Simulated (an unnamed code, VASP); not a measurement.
One calculation of MnCuS2, two programs

INCAR

```
SYSTEM = MnCuS2
PREC = Accurate
ENCUT = 520
EDIFF = 1E-6
ISMEAR = -1
SIGMA = 0.1
LREAL = .False.
LASPH = .True.
NELM = 150
ALGO = Normal
ISIF = 2
LWAVE = .False.
LCHARG = .False.
ISPIN = 2
MAGMOM = 1 -4.5 0 0
LORBIT = 11
LMAXMIX = 4
NBANDS = 30
```

File KPOINTS:

```
Automatic mesh
0
Gamma
  6 6 3
  0 0 0
```

Contents of POSCAR:

```
MnCuS2
1.0
    0.0000000000      3.4058192500      0.0000000000
    3.2652871000     -1.7029091200      0.0000000000
    1.7557093400      0.0000000000     -6.7402499200
Cu Mn S
1 1 2
Direct
    0.5000000000      0.0000000000      0.5000000000
    0.0000000000      0.0000000000      0.0000000000
    0.4160000000      0.8320000000      0.8570000000
    0.5840000000      0.1680000000      0.1430000000
```

Input for the unnamed code:

```yaml
crystal:
  lattice:
    - [0.0, 3.40581925, 0.0]
    - [3.2652871, -1.70290912, 0.0]
    - [1.75570934, 0.0, -6.74024992]
  atoms:
    - { symbol: Cu, position: [0.5, 0.0, 0.5], spin: 1.0 }
    - { symbol: Mn, position: [0.0, 0.0, 0.0], spin: -4.5 }
    - { symbol: S, position: [0.416, 0.832, 0.857] }
    - { symbol: S, position: [0.584, 0.168, 0.143] }
kpoints:
  mp_grid: { grid: [6, 6, 3], shift: [0, 0, 0] }
  band_path:
    path:
      - [0.0, 0.0, 0.0]
      - [0.64521816, -0.32260908, 0.0]
      - [0.35478184, -0.67739092, 0.0]
      - [0.0, -0.5, 0.0]
      - [0.0, 0.0, 0.0]
      - [0.0, -0.5, -0.5]
      - [0.38910304, -0.69455152, -0.5]
      - [0.61089696, -0.30544848, -0.5]
      - [0.0, 0.0, -0.5]
      - [0.0, 0.0, 0.0]
      - [0.5, -0.5, -0.5]
    npoints: 6
magnetization:
  spin_polarized: true
scf:
  occupations: { method: fermi_dirac }
  lower_state_search: "off"
  max_iter: 200
hamiltonian:
  pseudopotentials: { kind: paw }
  xc: lda
basis:
  ecutwfc: 420
  fft_grid_basis: typed
output:
  forces: true
  stress: true
  eigenvalues: true
  bader: true
  populations: true
  elf: true
  write_potential: true
  volumetric_format: npy
  dos:
    e_range: [-12, 8]
    de: 0.05
    projected: { site_lists: { Cu: [Cu], Mn: [Mn], S: [S] } }
checkpoint:
  read: saved_state
```

Alike in both runs: task single point; functional LDA; k mesh 6 × 6 × 3; collinear spin.

```csv
,VASP,unnamed code
version,VASP 6.6.1,unnamed code
potentials or method,"VASP PAW LDA potentials, release 64 (Cu, Mn_pv, S), cutoff 520 eV",PAW plane waves
occupations,"fermi-dirac, width 0.1 eV",fermi-dirac
valence electrons in the cell,36,46
```

VASP gave:

| Item | Value |
| --- | --- |
| pressure (GPa) | 0.3 |
| traceless stress, the component that is largest in VASP (GPa) | 11.38 |
| rms of the force components (eV/Å) | 1.895 |
| net moment per atom (μB) | 0.49 |
| size of the moment on the site where the two differ most (μB) | 1.81 |

What did the unnamed code give for the same quantities?

Pressure (GPa): 0.5; traceless stress, the component that is largest in VASP (GPa): 11.54; rms of the force components (eV/Å): 1.918; net moment per atom (μB): 0.50; size of the moment on the site where the two differ most (μB): 1.68.

LDA's correlation is that of Perdew and Zunger in VASP and of Perdew and Wang (1992) in the unnamed code. Site moments also hang on the region over which each program counts them. Atom by atom the forces differ by 0.023 eV/Å (rms over components). VASP's potentials hold 36 valence electrons a cell and the unnamed code's 46, so a difference there can come from the potentials and not from the codes. The unnamed code's warnings: structure snapped to symmetry.
